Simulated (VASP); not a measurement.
MnHg, 4 atoms in the cell. Symmetry: Pm-3m, No. 221, cubic system. Conventional cell: a = 3.315 Å, b = 3.315 Å, c = 3.315 Å, α = 90.00°, β = 90.00°, γ = 90.00°. Within 3.8 Å of Mn (site symmetry m-3m) lie 8 Hg at 2.87 Å and 6 Mn at 3.31 to 3.32 Å. Hg (site symmetry m-3m) has 8 Mn at 2.87 Å and 6 Hg at 3.31 Å within 3.8 Å. 

* Program: VASP 6.6.1
* Task: single point
* Functional: PBE
* Potentials or basis: VASP PAW PBE potentials, release 64 (Mn_pv, Hg)
* Cutoff: 520 eV
* k mesh: 9 × 9 × 9
* Occupations: fermi-dirac, width 0.1 eV
* Spin: collinear spin, ferromagnetic start
* Starting moments: [4.0, 4.0, 0.0, 0.0] μB
* Dipole correction: no
* Further INCAR settings: ALGO = Normal; EDIFF = 1e-06; NBANDS = 37

Potentials or basis: VASP PAW PBE potentials, release 64 (Mn_pv, Hg).

Command:

```sh
$ cat potpaw_PBE.64/Mn_pv/POTCAR potpaw_PBE.64/Hg/POTCAR > POTCAR
$ mpirun -np 1 vasp_std > vasp.out
```

Hardware: 1 thread of Intel(R) Xeon(R) 6975P-C (Granite Rapids), with other jobs on the host.

**Question.** Estimate the wall time of this run.

**Answer.** Run time: 68 s on 1 thread of Intel(R) Xeon(R) 6975P-C (Granite Rapids), on a shared host, peak memory 0.32 GiB. Counts: scf iterations 14, k points 35.
